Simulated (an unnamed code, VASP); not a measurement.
**Li2S in VASP and in the unnamed code**

```
Li S
1.0
     0.00000    2.85400    2.85400
     2.85400    0.00000    2.85400
     2.85400    2.85400    0.00000
Li S
2 1
Direct
  0.24874 0.24874 0.24874
  0.74874 0.74874 0.74874
  0.00000 0.00000 0.00000
```

Change from the starting cell: all Li atoms moved +0.013 Å, as atom 1 towards its neighbour atom 3 (S) at 2.472 Å.

Alike in both runs: task single point; functional r2SCAN; k mesh 8 × 8 × 8; occupations gaussian, width 0.05 eV; no spin polarisation.

|  | VASP | unnamed code |
| --- | --- | --- |
| version | VASP 6.6.1 | unnamed code |
| potentials or method | VASP PAW PBE potentials, release 64 (Li_sv, S), cutoff 830 eV | scalar-relativistic, plane waves, PAW |
| valence electrons in the cell | 12 | 12 |

VASP gave:

```
gap on the k mesh at the Fermi level (eV) : 3.86
least direct gap on the mesh (eV)         : 5.00
pressure (GPa)                            : -0.6
rms of the force components (eV/Å)        : 0.022
```

Task: Estimate the unnamed code's values.

Result: gap on the k mesh at the Fermi level (eV): 3.88; least direct gap on the mesh (eV): 4.91; pressure (GPa): -0.4; rms of the force components (eV/Å): 0.019.

VASP's potentials were made for PBE, not for r2SCAN. Atom by atom the forces differ by 0.002 eV/Å (rms over components).

Time and hardware:

|  | VASP | unnamed code |
| --- | --- | --- |
| wall time | not given | 8.5 s |
| run on | 1 core | 1 thread |
| processor | Intel Xeon 6975P-C (Granite Rapids) | Arm Neoverse V1 |
| launch command | `mpirun -np 1 vasp_std > vasp.out` | `dft run input.yaml --threads 1 --pin off --max-ram 2560MiB --backend cpu --events-out ev --progress --plain --runs-dir out` |

Each time is that of a single run on a host shared with other jobs, which can slow it. A time includes anything else that the run computed. The unnamed code was a development build.
